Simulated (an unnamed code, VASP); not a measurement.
One calculation of Ge, two programs

The input INCAR:

```
SYSTEM = Ge
  ALGO = Normal
  EDIFF = 1E-6
  EDIFFG = -0.005
  ENCUT = 600
  GGA = RP
  IBRION = 2
  ISIF = 3
  ISMEAR = -1
  IVDW = 12
  LASPH = .TRUE.
  LCHARG = .FALSE.
  LREAL = .FALSE.
  LWAVE = .FALSE.
  NELM = 60
  NSW = 80
  PREC = Accurate
  SIGMA = 0.05
```

File KPOINTS:

```
k-points
0
G
  11 11 11
  0 0 0
```

Contents of POSCAR:

```
Ge
1.0
   -2.5744897190      2.5744897190      1.3974126432
    2.5744897190     -2.5744897190      1.3974126432
    2.5744897190      2.5744897190     -1.3974126432
Ge
2
Direct
    0.5000000000      0.5000000000      0.0000000000
    0.2500000000      0.7500000000      0.5000000000
```

Contents of input.yaml:

```yaml
crystal:
  lattice:
    - [-2.574489719, 2.574489719, 1.3974126432]
    - [2.574489719, -2.574489719, 1.3974126432]
    - [2.574489719, 2.574489719, -1.3974126432]
  atoms:
    - { symbol: Ge, position: [0.5, 0.5, 0.0] }
    - { symbol: Ge, position: [0.25, 0.75, 0.5] }
kpoints:
  mp_grid: { grid: [11, 11, 11] }
scf:
  occupations: { method: fermi_dirac, width: 0.05 }
hamiltonian:
  xc: rpbe
  dispersion: d3bj
  pseudopotentials: { kind: all_electron, lapw: { basis_error: 0.001 } }
output:
  forces: true
  stress: true
relax:
  f_tol: 0.005
  max_steps: 60
  cell: {}
```

Alike in both runs: task relaxation of cell and atoms; functional RPBE; dispersion D3(BJ); k mesh 11 × 11 × 11; occupations fermi-dirac, width 0.05 eV; no spin polarisation.

|  | VASP | unnamed code |
| --- | --- | --- |
| version | VASP 6.6.1 | unnamed code |
| potentials or method | VASP PAW PBE potentials, release 64 (Ge_d), cutoff 600 eV | all-electron LAPW, scalar-relativistic |

The unnamed code gave:

```
relaxed volume (Å³/atom)                                                      : 15.66
relaxed length of the cell vector where the two differ most in proportion (Å) : 3.691
```

Task: Which values does VASP return?

Result: Relaxed volume (Å³/atom): 15.68; relaxed length of the cell vector where the two differ most in proportion (Å): 3.693.

VASP's potentials were made for PBE, not for RPBE. The unnamed code ran all-electron here, and VASP with PAW potentials.

Noted on VASP's run: the volume moved by over 15 %. Noted on the unnamed code's run: the volume moved by over 15 %.

How long it took:

|  | VASP | unnamed code |
| --- | --- | --- |
| wall time | not given | 167 s |
| run on | 1 core | 1 thread |
| processor | AMD EPYC 7R13 | Intel Xeon at 2.5 GHz (Skylake/Cascade Lake) |
| launch command | `mpirun -np 1 vasp_std > vasp.out` | `dft run input.yaml --threads 1 --pin off --max-ram 3072MiB --backend cpu --events-out ev --progress --plain --runs-dir out` |

Each run was timed once on a shared host, so it is rough. The unnamed code's time covers its whole relaxation, of 5 steps. The unnamed code was a development build.
